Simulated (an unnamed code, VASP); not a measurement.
## One calculation of CsCl, two programs

```
Cs Cl
1.0
    -0.76067    3.17382    3.17382
     3.17382   -0.76067    3.17382
     3.17382    3.17382   -0.76067
Cs Cl
1 1
Direct
  0.00000 0.00000 0.00000
  0.50000 0.50000 0.50000
```

Alike in both runs: task single point; functional PBEsol; k mesh 6 × 6 × 6; occupations gaussian, width 0.05 eV; no spin polarisation.

```csv
,VASP,unnamed code
version,VASP 6.6.1,unnamed code
potentials or method,"VASP PAW PBE potentials, release 64 (Cs_sv, Cl), cutoff 500 eV","scalar-relativistic, plane waves, PAW"
valence electrons in the cell,16,16
```

```csv
,VASP,unnamed code,unnamed code less VASP
gap on the k mesh at the Fermi level (eV),4.39,4.40,+0.009
least direct gap on the mesh (eV),4.39,4.40,+0.009
pressure (GPa),-1.4,-1.4,-0.01
"traceless stress, the component that is largest in VASP (GPa)",0.42,0.42,+0.006
```

VASP's potentials were made for PBE, not for PBEsol.

Neither program's run includes spin-orbit coupling.
